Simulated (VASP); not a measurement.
Input of a VASP 6.6.1 run:

The input INCAR:

```
ALGO = Normal
EDIFF = 1E-6
ENCUT = 520
GGA = PS
ISIF = 2
ISMEAR = -1
LASPH = True
LCHARG = False
LREAL = False
LWAVE = False
NBANDS = 20
NELM = 100
PREC = Accurate
SIGMA = 0.1
```

The input KPOINTS:

```
k-points
0
Gamma
  11 11 15
```

File POSCAR:

```
Co
1.0
    3.8548903590      0.0000000000      0.0000000000
   -1.9274451795      3.3384329797      0.0000000000
    0.0000000000      0.0000000000      2.3611187515
Co
3
Direct
    0.0000000000      1.0000000000      0.0000000000
    0.3333333333      0.6666666667      0.5000000000
    0.6666666667      0.3333333333      0.5000000000
```

Potentials or basis: VASP PAW PBE potentials, release 64 (Co).

Launch:

```sh
$ cat potpaw_PBE.64/Co/POTCAR > POTCAR
$ mpirun -np 1 vasp_std > vasp.out
```

Question: Predict the pressure.

Answer: -0.8 GPa.

Question: Estimate the band gap on the k mesh.

Answer: Zero (an odd number of electrons rules out a gap without spin polarisation).

Stress tensor (GPa, compression positive):
```
-0.98  0.00  0.00
 0.00 -0.98  0.00
 0.00  0.00 -0.60
```

Caveat: the PAW data sets were made with another functional, which shifts forces and pressure a little; the run has no spin polarisation. Spin polarisation is off, so any magnetic state and its effect on volume and gap are missing.

Time and hardware: the PBEsol single point behind this (3 atoms in its input) took 45 s on one MPI rank of Intel Xeon 6975P-C (Granite Rapids). The host was shared with other jobs, which can slow a run.
